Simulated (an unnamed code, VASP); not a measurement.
# Two plane-wave programs on Si8Ni6Pt

The input INCAR:

```
  PREC = Accurate
  ENCUT = 520
  EDIFF = 1E-6
  ISMEAR = 1
  SIGMA = 0.1
  LREAL = F
  LASPH = T
  NELM = 120
  ALGO = Normal
  ISIF = 2
  LWAVE = F
  LCHARG = F
  NBANDS = 64
  GGA_COMPAT = F
```

Contents of KPOINTS:

```
Automatic mesh
0
Gamma
  4 4 4
```

POSCAR

```
Si8Ni6Pt
1.0
    0.0000000000      3.3970617500      5.5985038700
    5.1384089300      0.0000000000      5.5985038700
    5.1384089300      3.3970617500      0.0000000000
Si Pt Ni
8 1 6
Direct
    0.2761695700      0.3171448900      0.5138753000
    0.7378785600      0.8554534100      0.9755773200
    0.2577005700      0.1664214600     -0.0059513400
    0.7359829800      0.6641404800      0.5157896400
    0.1683436900      0.7522918500      0.5617308500
    0.6900434500      0.2306020900      0.0834136900
    0.3349702300      0.7626338400      0.9167824700
    0.8072037300      0.2601170600      0.4445775900
    0.2186245300      0.4730083000      0.0331372300
    0.7158057700      0.9700505400      0.5359554300
    0.2799961100      0.0283301200      0.4648454600
    0.7869085400      0.5214104900      0.9717841800
    0.0223281900      0.7815905900      0.2294507200
    0.4722608000      0.7160806000      0.2714318900
    0.9803353200      0.2080081300      0.7795064800
```

Input for the unnamed code:

```yaml
crystal:
  lattice:
    - [0.0, 3.39706175, 5.59850387]
    - [5.13840893, 0.0, 5.59850387]
    - [5.13840893, 3.39706175, 0.0]
  atoms:
    - { symbol: Si, position: [0.27616957, 0.31714489, 0.5138753] }
    - { symbol: Si, position: [0.73787856, 0.85545341, 0.97557732] }
    - { symbol: Si, position: [0.25770057, 0.16642146, -0.00595134] }
    - { symbol: Si, position: [0.73598298, 0.66414048, 0.51578964] }
    - { symbol: Si, position: [0.16834369, 0.75229185, 0.56173085] }
    - { symbol: Si, position: [0.69004345, 0.23060209, 0.08341369] }
    - { symbol: Si, position: [0.33497023, 0.76263384, 0.91678247] }
    - { symbol: Si, position: [0.80720373, 0.26011706, 0.44457759] }
    - { symbol: Pt, position: [0.21862453, 0.4730083, 0.03313723] }
    - { symbol: Ni, position: [0.71580577, 0.97005054, 0.53595543] }
    - { symbol: Ni, position: [0.27999611, 0.02833012, 0.46484546] }
    - { symbol: Ni, position: [0.78690854, 0.52141049, 0.97178418] }
    - { symbol: Ni, position: [0.02232819, 0.78159059, 0.22945072] }
    - { symbol: Ni, position: [0.4722608, 0.7160806, 0.27143189] }
    - { symbol: Ni, position: [0.98033532, 0.20800813, 0.77950648] }
basis:
  ecutwfc: 420
  xc_grid: 2
hamiltonian:
  xc: lda
  pseudopotentials: { kind: paw, paw: { folder: soft_1 } }
kpoints:
  mp_grid: { grid: [4, 4, 4] }
scf:
  occupations: { method: methfessel_paxton, width: 0.1 }
  max_iter: 190
output:
  forces: true
  eigenvalues: true
checkpoint:
  write: "../q0.start.lda.run"
  compress: false
  write_wavefunctions: false
  write_every: 100000
```

Alike in both runs: task single point; functional LDA; k mesh 4 × 4 × 4; occupations methfessel-paxton of order 1, width 0.1 eV; no spin polarisation.

|  | VASP | unnamed code |
| --- | --- | --- |
| version | VASP 6.6.1 | unnamed code |
| potentials or method | VASP PAW LDA potentials, release 64 (Si, Pt, Ni) | plane-wave PAW DFT |
| plane-wave cutoff (eV) | 520 | 420 |
| valence electrons in the cell | 102 | 158 |

The unnamed code gave:

```
rms of the force components (eV/Å) : 0.098
```

Problem. What did VASP give for the same quantities?

Solution. rms of the force components (eV/Å): 0.093.

The unnamed code warns that its potentials were made for another functional, while VASP's fit it. LDA's correlation is that of Perdew and Zunger in VASP and of Perdew and Wang (1992) in the unnamed code. Atom by atom the forces differ by 0.010 eV/Å (rms over components). VASP's potentials hold 102 valence electrons a cell and the unnamed code's 158, so a difference there can come from the potentials and not from the codes. The unnamed code's warnings: near symmetry operation missed by atoms.

Neither program's run includes spin-orbit coupling.

Run times:

|  | unnamed code | VASP |
| --- | --- | --- |
| wall time | 16 s | not given |
| run on | 2 threads | 1 core |
| processor | AMD EPYC 7R13 (Zen 3) | virtual AMD Turin |
| GPUs | 1 NVIDIA H100 GPU | none |
| launch command | not recorded | `mpirun -np 1 vasp_std > vasp.out` |

Each time is that of a single run on a shared host, so it is rough. A time includes anything else that the run computed. The unnamed code was a development build.
